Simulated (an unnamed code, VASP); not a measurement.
**Two plane-wave programs on ZnSnN2**

```
Zn Sn N
1.0
     1.61536    0.93263    5.25281
    -1.61536    0.93263    5.25281
     0.00000   -1.86526    5.25281
Zn Sn N
1 1 2
Cartesian
  1.6154 0.9326 5.2528
  0.0000 0.0000 7.8792
  0.0000 0.0000 3.8649
  0.0000 0.0000 11.8935
```

Change from the starting cell: hydrostatic strain +2.0%.

Alike in both runs: task single point; functional r2SCAN; k mesh 10 × 10 × 10; no spin polarisation.

|  | VASP | unnamed code |
| --- | --- | --- |
| version | VASP 6.6.1 | unnamed code |
| potentials or method | VASP PAW PBE potentials, release 64 (Zn, Sn_d, N) | plane waves, PAW |
| plane-wave cutoff (eV) | 520 | 500 |
| occupations | gaussian, width 0.01 eV | fixed |
| valence electrons in the cell | 36 | 36 |

The unnamed code gave:

| Item | Value |
| --- | --- |
| gap on the k mesh at the Fermi level (eV) | 0.71 |
| pressure (GPa) | -9.8 |
| traceless stress, the component that is largest in VASP (GPa) | 0.99 |
| rms of the force components (eV/Å) | 0.000 |

Problem. What did VASP give for the same quantities?

Solution. gap on the k mesh at the Fermi level (eV): 0.73; pressure (GPa): -9.2; traceless stress, the component that is largest in VASP (GPa): 1.01; rms of the force components (eV/Å): 0.008.

VASP's potentials were made for PBE, not for r2SCAN. Atom by atom the forces differ by 0.007 eV/Å (rms over components).

How long it took:

- unnamed code: 20 s of wall time on 2 threads (processor not recorded), started by `dft run input.yaml --threads 2 --pin off --max-ram 2211MiB --backend cpu --events-out ev --progress --plain --runs-dir out`.

Each time is that of a single run on a host shared with other jobs, which can slow it. A time includes anything else that the run computed. The unnamed code was a development build. These times show the scale of the cost.
